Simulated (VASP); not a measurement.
A run of VASP 6.6.1 is set up as follows.

File INCAR:

```
SYSTEM = Na16F
ALGO = Normal
EDIFF = 1E-6
ENCUT = 520
GGA = PE
ISIF = 2
ISMEAR = 0
LASPH = .TRUE.
LCHARG = .FALSE.
LREAL = Auto
LWAVE = .FALSE.
NBANDS = 74
NELM = 60
PREC = Accurate
SIGMA = 0.15
```

KPOINTS

```
k-points
0
G
  2 2 2
  0 0 0
```

POSCAR

```
Na16F
1.0
    8.4600000000      0.0000000000      0.0000000000
    0.0000000000      8.4600000000      0.0000000000
    0.0000000000      0.0000000000      8.4600000000
Na F
16 1
Direct
    0.0003411348     -0.0180391253     -0.0257645390
    0.5001933806     -0.0159074468      0.0133862884
    0.0003382979      0.5192338061     -0.0259176123
    0.0002852246      0.0231731678      0.5087749409
    0.2277081560      0.2505547281      0.2411663121
    0.5001971631      0.5167690307      0.0134763593
    0.5002222222      0.0114343972      0.4935186761
    0.7727768322      0.2505174941      0.2408518913
    0.0003140662      0.4776552009      0.5081713948
    0.2392327423      0.7504046099      0.2564471631
    0.2687794326      0.2505969267      0.7755885343
    0.5002256501      0.4894534279      0.4934231678
    0.7612524823      0.7504018913      0.2563898345
    0.7318664303      0.2505975177      0.7755262411
    0.2660984634      0.7503492908      0.7357101655
    0.7343814421      0.7503479905      0.7357615839
    0.0002094563      0.2504125296      0.3745377069
```

Potentials or basis: VASP PAW PBE potentials, release 64 (Na_pv, F).

The run is started by

```console
$ cat potpaw_PBE.64/Na_pv/POTCAR potpaw_PBE.64/F/POTCAR > POTCAR
$ mpirun -np 1 vasp_std > vasp.out
```

(1) Predict the largest force.

(2) Estimate the band gap on the k mesh.

(3) Predict the pressure.

Answers

(1) 0.006 eV/Å.

(2) zero (an odd number of electrons rules out a gap without spin polarisation).

(3) 0.0 GPa.

Caveat: the k points lie up to 0.37 Å⁻¹ apart, too coarse for converged energies and pressures of a metal.

Time and hardware: the PBE single point behind this (17 atoms in its input) needed 4 min of wall time on one MPI rank of Intel Xeon Platinum 8488C (Sapphire Rapids). The host was shared, so the time is rough.
